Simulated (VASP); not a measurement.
Input of a VASP 6.6.1 run:

Contents of POSCAR:

```
Ta3Ru2
1.0
    3.2024040800      0.0000000000      0.0000000000
    0.0000000000      3.2024040800      0.0000000000
    0.0000000000      0.0000000000     15.8271284000
Ta Ru
6 4
Direct
    0.0000000000      0.0000000000      0.8954088300
    0.0000000000      0.0000000000      0.1045911700
    0.0000000000      0.0000000000      0.3052438000
    0.0000000000      0.0000000000      0.5000000000
    0.0000000000      0.0000000000      0.6947562000
    0.5000000000      0.5000000000      0.0000000000
    0.5000000000      0.5000000000      0.2090493400
    0.5000000000      0.5000000000      0.4021707900
    0.5000000000      0.5000000000      0.5978292100
    0.5000000000      0.5000000000      0.7909506600
```

The input INCAR.step1:

```
PREC = Accurate
ENCUT = 520
ISMEAR = 0
SIGMA = 0.1
LREAL = F
LASPH = T
NELM = 150
ISPIN = 2
MAGMOM = 0 0 0 0 0 0 0 1 1 0
LMAXMIX = 4
NBANDS = 76
GGA = PE
ALGO = Normal
EDIFF = 1E-4
LWAVE = T
LCHARG = F
```

The input INCAR.step2:

```
PREC = Accurate
ENCUT = 520
EDIFF = 1E-6
ISMEAR = 0
SIGMA = 0.1
LREAL = F
LASPH = T
NELM = 150
ALGO = Normal
ISIF = 2
LWAVE = F
LCHARG = F
ISPIN = 2
MAGMOM = 0 0 0 0 0 0 0 1 1 0
LORBIT = 11
LMAXMIX = 4
METAGGA = R2SCAN
LMIXTAU = T
NBANDS = 76
ISTART = 1
```

KPOINTS

```
Automatic mesh
0
Gamma
  6 6 1
```

Potentials or basis: VASP PAW PBE potentials, release 64 (Ta_pv, Ru_pv).

The run is started by

```sh
$ cat potpaw_PBE.64/Ta_pv/POTCAR potpaw_PBE.64/Ru_pv/POTCAR > POTCAR
$ cp INCAR.step1 INCAR
$ mpirun -np 1 vasp_std > vasp.out
$ cp INCAR.step2 INCAR
$ mpirun -np 1 vasp_std > vasp.out
```

What does it give for the pressure?

0.2 GPa.

Predict the largest force.

0.063 eV/Å.

Predict the site moments.

Ta -0.01, -0.00, +0.02, -0.02 (each value once); Ru +0.28, +0.46 (each value once) μB.

Estimate the net moment.

1.33 μB per cell.

Forces on the atoms (eV/Å):
```
Ta   0.000  0.000  0.024
Ta   0.000  0.000 -0.024
Ta   0.000  0.000 -0.063
Ta   0.000  0.000  0.000
Ta   0.000  0.000  0.063
Ta   0.000  0.000  0.000
Ru   0.000  0.000 -0.029
Ru   0.000  0.000 -0.030
Ru   0.000  0.000  0.030
Ru   0.000  0.000  0.029
```

Caveat: the k points lie up to 0.40 Å⁻¹ apart; a moment this small can come from the mesh or the smearing; the PAW data sets were made with another functional, which shifts forces and pressure a little.

Timing: the r2SCAN single point behind this (10 atoms in its input) took 11 min (wall time) on one MPI rank of Intel Xeon 6975P-C (Granite Rapids). The host was shared with other jobs, which can slow a run.
